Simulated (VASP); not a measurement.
Here is a VASP 6.6.1 calculation.

INCAR

```
ALGO = Normal
EDIFF = 1E-6
ENCUT = 520
GGA = PE
ISIF = 2
ISMEAR = 0
ISPIN = 2
LASPH = True
LCHARG = False
LORBIT = 11
LREAL = False
LWAVE = False
MAGMOM = 0 0 1.17 1.17 1.17 1.17 1.17 1.17
NBANDS = 44
NELM = 150
PREC = Accurate
SIGMA = 0.1
```

KPOINTS

```
k-points
0
Gamma
  8 8 8
```

File POSCAR:

```
CaInO6
1.0
    0.0000000000      4.4764285884      4.4764285884
    4.4764285884      0.0000000000      4.4764285884
    4.4764285884      4.4764285884      0.0000000000
Ca In O
1 1 6
Direct
    0.0000000000      0.0000000000      0.0000000000
    0.5000000000      0.5000000000      0.5000000000
    0.7412662606      0.2587337394      0.2587337394
    0.2587337394      0.7412662606      0.7412662606
    0.2587337394      0.7412662606      0.2587337394
    0.7412662606      0.2587337394      0.7412662606
    0.2587337394      0.2587337394      0.7412662606
    0.7412662606      0.7412662606      0.2587337394
```

Potentials or basis: VASP PAW PBE potentials, release 64 (Ca_sv, In_d, O).

Run with:

```bash
$ cat potpaw_PBE.64/Ca_sv/POTCAR potpaw_PBE.64/In_d/POTCAR potpaw_PBE.64/O/POTCAR > POTCAR
$ mpirun -np 1 vasp_std > vasp.out
```

(1) What does it give for the pressure?

(2) Predict the net moment.

Results:

(1) 0.2 GPa.

(2) 7.00 μB per cell.

The PBE single point behind this (8 atoms in its input) took 4.7 min on one MPI rank of AMD EPYC 9R45 (Zen 5). The host was shared with other jobs.
